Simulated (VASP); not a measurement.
Write the native input for VASP 6.6.1 that does the following.

```
Task                   : single point
Functional             : PBE
Potentials or basis    : VASP PAW PBE potentials, release 64 (B, Ga_d, Sb)
Cutoff                 : 500 eV
k mesh                 : 6 × 6 × 6
Occupations            : fermi-dirac, width 0.02 eV
Spin                   : no spin polarisation
Dipole correction      : no
Further INCAR settings : ALGO = Normal; EDIFF = 1e-06; NBANDS = 21
```

The structure of GaBSb2 lies in POSCAR:

```
GaBSb2
1.0
    2.0105223719      1.1607756326      6.6608454664
   -2.0105223719      1.1607756326      6.6608454664
    0.0000000000     -2.3215512653      6.6608454664
B Ga Sb
1 1 2
Direct
    0.9990298534     -0.0009701466     -0.0009701466
    0.4989202954      0.4989202954      0.4989202954
    0.3673575981      0.3673575981      0.3673575981
    0.8846922531      0.8846922531      0.8846922531
```

One way to write it, as run:

INCAR

```
PREC = Accurate
ENCUT = 500
EDIFF = 1E-6
ISMEAR = -1
SIGMA = 0.02
LREAL = False
LASPH = True
NELM = 120
ALGO = Normal
ISIF = 2
LWAVE = False
LCHARG = False
GGA = PE
NBANDS = 21
GGA_COMPAT = False
```

KPOINTS

```
Automatic mesh
0
Gamma
  6 6 6
```

Potentials or basis: VASP PAW PBE potentials, release 64 (B, Ga_d, Sb).

The run is started by

```sh
$ cat potpaw_PBE.64/B/POTCAR potpaw_PBE.64/Ga_d/POTCAR potpaw_PBE.64/Sb/POTCAR > POTCAR
$ mpirun -np 1 vasp_std > vasp.out
```

Results of the run:

- Pressure: 1.9 GPa
- Largest force: 0.193 eV/Å
- Band gap on the k mesh: zero (bands 13 and 14 overlap by 0.14 eV)

Caveat: semilocal functionals underestimate gaps, so a narrow gap can read as zero; spin-orbit coupling is left out, which moves the levels of the heavy elements.

Wall time 3.2 min on 1 thread of Intel(R) Xeon(R) Platinum 8488C (Sapphire Rapids), on a shared host, peak memory 0.41 GiB.
